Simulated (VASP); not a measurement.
# Zn3O (C2/m) in VASP: relaxation of cell and atoms with PBE

Aim: the relaxation of cell and atoms of Zn3O with PBE.

Everything below comes from runs of VASP 6.6.1. Logs are shortened: lines on timing, memory, paths and dates and some standing lists are left out, and cuts for length are marked.

## (1) The cell of the first run

Symmetry: C2/m, No. 12, monoclinic system. Conventional cell: a = 4.949 Å, b = 8.669 Å, c = 4.940 Å, α = 90.00°, β = 108.99°, γ = 90.00°. Within 2.6 Å of Zn (site symmetry m) lie 2 O at 1.99 Å. Within 2.6 Å of Zn (site symmetry 1) lie 2 O at 1.97 to 1.98 Å. Within 2.6 Å of O (site symmetry 2) lie 6 Zn at 1.97 to 1.99 Å.

The cell was generated, and may not be a known phase.

## (2) Relaxation of cell and atoms, PBE

File INCAR:

```
SYSTEM = Zn3O
PREC = Accurate ; ENCUT = 600
EDIFF = 1E-7 ; ISMEAR = 0
SIGMA = 0.2 ; LREAL = .False.
LASPH = .True. ; NELM = 120
ALGO = Normal ; ISIF = 3
LWAVE = .False. ; LCHARG = .False.
GGA = PE ; IBRION = 2
NSW = 36 ; EDIFFG = -0.08
GGA_COMPAT = .False. ; NELMIN = 4
```

File KPOINTS:

```
regular mesh
0
Gamma
  4 4 4
  0 0 0
```

File POSCAR:

```
Zn3O
1.0
    2.4746191800     -4.3344932000      0.0000000000
    2.4746191800      4.3344932000      0.0000000000
   -1.6073482600      0.0000000000      4.6707226400
Zn O
6 2
Direct
    0.2309000000      0.2309000000      0.2462000000
    0.7691000000      0.7691000000      0.7538000000
    0.5788000200      0.9279999600      0.2421000000
    0.0720000400      0.4211999800      0.7579000000
    0.4211999800      0.0720000400      0.7579000000
    0.9279999600      0.5788000200      0.2421000000
    0.8334000100      0.1665999900      0.0000000000
    0.1665999900      0.8334000100      0.0000000000
```

Potentials or basis: VASP PAW PBE potentials, release 64 (Zn, O).

On the command line:

```sh
$ cat potpaw_PBE.64/Zn/POTCAR potpaw_PBE.64/O/POTCAR > POTCAR
$ mpirun -np 1 vasp_std > vasp.out
```

OUTCAR:

```text
SYSTEM = Zn3O
   PREC = Accurate
   ENCUT = 600
   EDIFF = 1E-7
   ISMEAR = 0
   LREAL = .False.
   LASPH = .True.
   NELM = 120
   ISIF = 3
   GGA = PE
   IBRION = 2
   NSW = 36
   EDIFFG = -0.08
   NELMIN = 4

 ion  position               nearest neighbor table
   1  0.231  0.231  0.246-   7 1.99   8 1.99   2 2.74   6 2.80   3 2.80   3 2.82   6 2.82   5 2.87
                             4 2.87   5 2.93   4 2.93   3 3.00   6 3.00   2 3.01
   2  0.769  0.769  0.754-   7 1.99   8 1.99   1 2.74   4 2.80   5 2.80   4 2.82   5 2.82   3 2.87
                             6 2.87   3 2.93   6 2.93   5 3.00   4 3.00   1 3.01
   3  0.579  0.928  0.242-   7 1.97   8 1.98   5 2.72   6 2.80   6 2.80   1 2.80   1 2.82   4 2.85
                             2 2.87   5 2.87   4 2.90   2 2.93   1 3.00   6 3.03
   4  0.072  0.421  0.758-   7 1.97   8 1.98   6 2.72   5 2.80   5 2.80   2 2.80   2 2.82   3 2.85
                             1 2.87   6 2.87   3 2.90   1 2.93   2 3.00   5 3.03
   5  0.421  0.072  0.758-   8 1.97   7 1.98   3 2.72   4 2.80   4 2.80   2 2.80   2 2.82   6 2.85
                             1 2.87   3 2.87   6 2.90   1 2.93   2 3.00   4 3.03
   6  0.928  0.579  0.242-   8 1.97   7 1.98   4 2.72   3 2.80   3 2.80   1 2.80   1 2.82   5 2.85
                             2 2.87   4 2.87   5 2.90   2 2.93   1 3.00   3 3.03
   7  0.833  0.167  0.000-   3 1.97   4 1.97   5 1.98   6 1.98   1 1.99   2 1.99
   8  0.167  0.833  0.000-   5 1.97   6 1.97   3 1.98   4 1.98   1 1.99   2 1.99

  LATTYP: Found a base centered monoclinic cell.
 ALAT       =     4.9492383600
 B/A-ratio  =     1.7515798936
 C/A-ratio  =     0.9980437675
 COS(beta)  =    -0.3254033556

  Lattice vectors:

 A1 = (   2.4746191800,  -4.3344932000,   0.0000000000)
 A2 = (   2.4746191800,   4.3344932000,   0.0000000000)
 A3 = (  -1.6073482600,   0.0000000000,   4.6707226400)

Analysis of symmetry for initial positions (statically):
=====================================================================
 Subroutine PRICEL returns:
 Original cell was already a primitive cell.

 Routine SETGRP: Setting up the symmetry group for a
 base centered monoclinic supercell.

 Subroutine GETGRP returns: Found  4 space group operations
 (whereof  4 operations were pure point group operations)
 out of a pool of  4 trial point group operations.

The static configuration has the point symmetry C_2h.

Analysis of symmetry for dynamics (positions and initial velocities):
=====================================================================
 Subroutine PRICEL returns:
 Original cell was already a primitive cell.

 Routine SETGRP: Setting up the symmetry group for a
 base centered monoclinic supercell.

 Subroutine GETGRP returns: Found  4 space group operations
 (whereof  4 operations were pure point group operations)
 out of a pool of  4 trial point group operations.

The dynamic configuration has the point symmetry C_2h.

 Subroutine INISYM returns: Found  4 space group operations
 (whereof  4 operations are pure point group operations),
 and found     1 'primitive' translations

----------------------------------------------------------------------------------------

                                     Primitive cell

  volume of cell :     100.1984

  direct lattice vectors                    reciprocal lattice vectors
     2.474619180 -4.334493200  0.000000000     0.202051291 -0.115353740  0.069532451
     2.474619180  4.334493200  0.000000000     0.202051291  0.115353740  0.069532451
    -1.607348260  0.000000000  4.670722640     0.000000000  0.000000000  0.214099632

  length of vectors
     4.991149305  4.991149305  4.939556499     0.242829099  0.242829099  0.214099632

  position of ions in fractional coordinates (direct lattice)
     0.230900000  0.230900000  0.246200000
     0.769100000  0.769100000  0.753800000
     0.578800020  0.927999960  0.242100000
     0.072000040  0.421199980  0.757900000
     0.421199980  0.072000040  0.757900000
     0.927999960  0.578800020  0.242100000
     0.833400010  0.166599990  0.000000000
     0.166599990  0.833400010  0.000000000

  ion indices of the primitive-cell ions
   primitive index   ion index
                 1           1
                 2           2
                 3           3
                 4           4
                 5           5
                 6           6
                 7           7
                 8           8

----------------------------------------------------------------------------------------

 KPOINTS: regular mesh

Automatic generation of k-mesh.
 Grid dimensions read from file:
 generate k-points for:    4    4    4

 Generating k-lattice:

  Cartesian coordinates                     Fractional coordinates (reciprocal lattice)
     0.050512823 -0.028838435  0.017383113     0.250000000  0.000000000  0.000000000
     0.050512823  0.028838435  0.017383113     0.000000000  0.250000000  0.000000000
     0.000000000  0.000000000  0.053524908     0.000000000  0.000000000  0.250000000

  Length of vectors
     0.060707275  0.060707275  0.053524908

  Shift w.r.t. Gamma in fractional coordinates (k-lattice)
     0.000000000  0.000000000  0.000000000

 Subroutine IBZKPT returns following result:
 ===========================================

 Found     24 irreducible k-points:

 Following reciprocal coordinates:
            Coordinates               Weight
  0.000000  0.000000  0.000000      1.000000
  0.250000  0.000000  0.000000      4.000000
  0.500000  0.000000  0.000000      2.000000
  0.250000  0.250000  0.000000      2.000000
  0.500000  0.250000  0.000000      4.000000
 -0.250000  0.250000  0.000000      2.000000
[... 16 lines left out ...]
 -0.250000  0.250000  0.500000      2.000000
  0.500000  0.500000  0.500000      1.000000
   k-points           NKPTS =     24   k-points in BZ     NKDIM =     24   number of bands    NBANDS=     50
   number of dos      NEDOS =    301   number of ions     NIONS =      8
   total plane-waves  NPLWV =  64000
   dimension x,y,z NGX =    40 NGY =   40 NGZ =   40
   dimension x,y,z NGXF=    80 NGYF=   80 NGZF=   80
   ions per type =               6   2
   NGX,Y,Z   is equivalent  to a cutoff of  13.32, 13.32, 13.46 a.u.
   NGXF,Y,Z  is equivalent  to a cutoff of  26.65, 26.65, 26.92 a.u.
 SYSTEM =  Zn3O
   PREC   = accura    normal or accurate (medium, high low for compatibility)
   ISTART =      0    job   : 0-new  1-cont  2-samecut
   ICHARG =      2    charge: 1-file 2-atom 10-const
   ISPIN  =      1    spin polarized calculation?
   LNONCOLLINEAR =      F non collinear calculations
   LSORBIT =      F    spin-orbit coupling
   LASPH  =      T    aspherical Exc in radial PAW
   ENCUT  =  600.0 eV  44.10 Ry    6.64 a.u.   9.97  9.97  9.87*2*pi/ulx,y,z
   NELM   =    120;   NELMIN=  4; NELMDL= -5     # of ELM steps
   EDIFF  = 0.1E-06   stopping-criterion for ELM
   LREAL  =      F    real-space projection
   EDIFFG = -.8E-01   stopping-criterion for IOM
   NSW    =     36    number of steps for IOM
   IBRION =      2    ionic relax: 0-MD 1-quasi-New 2-CG
   NFREE  =      1    steps in history (QN), initial steepest desc. (CG)
   ISIF   =      3    stress and relaxation
   ISYM   =      2    0-nonsym 1-usesym 2-fastsym
   POTIM  = 0.5000    time-step for ionic-motion
   TEBEG  =    0.0;   TEEND  =   0.0 temperature during run
   PSTRESS=    0.0 pullay stress
   NELECT =      84.0000    total number of electrons
   NUPDOWN=      -1.0000    fix difference up-down
   EMIN   =  10.00;   EMAX   =-10.00  energy-range for DOS
   EFERMI =   0.00;   METHOD = LEGACY
   ISMEAR =     0;   SIGMA  =   0.20  broadening in eV -4-tet -1-fermi 0-gaus
   EFERMI_NEDOS =   21; number of points for ismear=-14 and -15
   IALGO  =     38    algorithm
   IMIX   =      4    mixing-type and parameters
     AMIX     =   0.40;   BMIX     =  1.00
     AMIX_MAG =   1.60;   BMIX_MAG =  1.00
  volume/ion in A,a.u.               =      12.52        84.52
  Fermi-wavevector in a.u.,A,eV,Ry     =   1.543646  2.917068 32.420540  2.382842
  Thomas-Fermi vector in A             =   2.649279
   LORBIT       =      0    0 simple, 1 ext, 2 COOP (PROOUT), +10 PAW based schemes
   GGA     = PE    functional components
   LHFCALC =     F    Hartree Fock is set to
   AEXX    =    0.0000 exact exchange contribution
   IVDW    =     0    specifies the selected vdW correction
   LEPSILON=     F    determine dielectric tensor
   LRPA    =     F    only Hartree local field effects (RPA)
 conjugate gradient relaxation of ions
 non-spin polarized calculation
 Gauss-broadening in eV      SIGMA  =   0.20
  energy-cutoff  :      600.00
  volume of cell :      100.20
 maximum number of plane-waves:      3360
   NGX = 19   NGY = 19   NGZ = 19

--------------------------------------- Ionic step        1  -------------------------------------------

 number of electron      83.9999970 magnetization

 Free energy of the ion-electron system (eV)
  ---------------------------------------------------
  ext. energy  EPLUGINS =         0.00000000
  ---------------------------------------------------
  free energy    TOTEN  =       -16.95345421 eV

  energy without entropy =      -16.90768419  energy(sigma->0) =      -16.93056920

------------------------ aborting loop because EDIFF is reached ----------------------------------------

  FORCE on cell =-STRESS in cart. coord.  units (eV):
  Direction    XX          YY          ZZ          XY          YZ          ZX
  --------------------------------------------------------------------------------------
  -------------------------------------------------------------------------------------
  Total       15.3722260     14.4746137     15.3303094      0.0000000      0.0000000      0.2243539
  in kB      245.8026540    231.4497885    245.1324051      0.0000000      0.0000000      3.5874298
  external PRESSURE =     240.7949492 kB  Pullay stress =       0.0000000 kB
[... 107 lines left out ...]
  FREE ENERGIE OF THE ION-ELECTRON SYSTEM (eV)
  ---------------------------------------------------
  free  energy   TOTEN  =       -19.3023891940 eV

  energy  without entropy=      -19.2506434057  energy(sigma->0) =      -19.27651630

[... ionic steps 4 to 16 ...]

--------------------------------------- Ionic step       17  -------------------------------------------

 number of electron      83.9999984 magnetization

------------------------ aborting loop because EDIFF is reached ----------------------------------------

  FORCE on cell =-STRESS in cart. coord.  units (eV):
  Direction    XX          YY          ZZ          XY          YZ          ZX
  --------------------------------------------------------------------------------------
  -------------------------------------------------------------------------------------
  Total        0.3994544      0.2921333      0.8604814      0.0000000      0.0000000      0.0397670
  in kB        6.0190306      4.4019034     12.9658455      0.0000000      0.0000000      0.5992144
  external PRESSURE =       7.7955932 kB  Pullay stress =       0.0000000 kB
[... 69 lines left out ...]
  energy  without entropy=      -19.7715699442  energy(sigma->0) =      -19.79299038

--------------------------------------- Ionic step       19  -------------------------------------------

 number of electron      84.0000024 magnetization

 Free energy of the ion-electron system (eV)
  ---------------------------------------------------
  ext. energy  EPLUGINS =         0.00000000
  ---------------------------------------------------
  free energy    TOTEN  =       -19.81806094 eV

  energy without entropy =      -19.77470564  energy(sigma->0) =      -19.79638329

 E-fermi :   3.2512     XC(G=0): -11.4862

 val. band max:        3.2487009093   @ k =   0.5000   0.0000   0.2500
 cond. band min:       3.2725649369   @ k =   0.5000   0.0000   0.5000
 fundamental gap:      0.0238640276
 Fermi energy:         3.2512047773

 k-point     1 :       0.0000    0.0000    0.0000
  band No.  band energies     occupation
      1     -16.0926      2.00000
      2     -15.3095      2.00000
      3      -5.2084      2.00000
      4      -5.1764      2.00000
      5      -4.9151      2.00000
      6      -4.7124      2.00000
[... 1296 lines left out ...]
  FREE ENERGIE OF THE ION-ELECTRON SYSTEM (eV)
  ---------------------------------------------------
  free  energy   TOTEN  =       -19.8180609418 eV

  energy  without entropy=      -19.7747056448  energy(sigma->0) =      -19.79638329

 reached required accuracy - stopping structural energy minimisation
```

It took 56 min on 1 thread of Oxide Virtual Turin-like, shared host; peak memory 0.27 GiB.

Results:

```yaml
Free_energy: -19.8181 eV
Relaxed_volume: 13.39 Å³/atom
Relaxed_cell: a = 5.100 Å, b = 5.100 Å, c = 5.159 Å, α = 99.38°, β = 99.38°, γ = 122.07°
Space_group_after_relaxing_to_0.1_Å: C2/m (No. 12)
Energy_gained_by_relaxing: 358.1 meV/atom
Ionic_steps: 19
Pressure_after_relaxing: 0.1 GPa
Largest_force_after_relaxing: 0.063 eV/Å
Band_gap_on_the_k_mesh: zero (bands 42 and 43 overlap by 0.98 eV)
```

Forces on the atoms (eV/Å):
```
Zn   0.040  0.000  0.035
Zn  -0.040  0.000 -0.035
Zn   0.035  0.049 -0.019
Zn  -0.035  0.049  0.019
Zn  -0.035 -0.049  0.019
Zn   0.035 -0.049 -0.019
O    0.000 -0.022  0.000
O    0.000  0.022  0.000
```

The path:
```csv
step,energy change (eV),largest force (eV/Å),pressure (GPa),volume (Å³)
1,0.0000,3.7995,24.08,100.20
2,-1.9153,0.1390,-10.47,130.05
3,-2.3489,0.7055,-4.27,119.02
4,-2.3493,0.7434,-3.96,118.62
5,-2.5977,0.5630,-2.64,114.06
6,-2.7753,0.2785,1.70,105.99
7,-2.7792,0.2856,0.91,107.18
8,-2.7795,0.2810,1.02,106.95
9,-2.7971,0.2273,-0.38,107.90
10,-2.7974,0.2356,-0.57,108.04
11,-2.8092,0.2156,-0.33,107.49
12,-2.8214,0.1887,0.44,106.22
13,-2.8317,0.1335,-0.08,106.81
14,-2.8401,0.1348,-0.89,107.89
15,-2.8470,0.1339,-0.46,107.45
16,-2.8538,0.1600,0.80,106.26
17,-2.8579,0.1409,0.78,106.33
18,-2.8610,0.1047,0.72,106.45
19,-2.8646,0.0628,0.13,107.08
```

Final structure:
```xyz
8
Lattice="2.4696 -4.4617 -0.0336 2.4696 4.4617 -0.0336 -1.6695 0.0000 4.8819" Properties=species:S:1:pos:R:3 pbc="T T T"
Zn    1.0397    0.0000    1.1836
Zn    2.2299    0.0000    3.6311
Zn    3.2675    1.4300    1.3794
Zn    0.0020    1.4300    3.4353
Zn    0.0020   -1.4300    3.4353
Zn    3.2675   -1.4300    1.3794
O     2.4696   -3.0293   -0.0336
O     2.4696    3.0293   -0.0336
```

Caveat: the k points lie up to 0.38 Å⁻¹ apart in the final cell, too coarse for converged energies and pressures of a metal; the relaxation stopped at a loose force limit of 0.08 eV/Å, so its end isn't a converged minimum.

The gap in the log of VASP goes by the Fermi energy; the results here count the filled bands.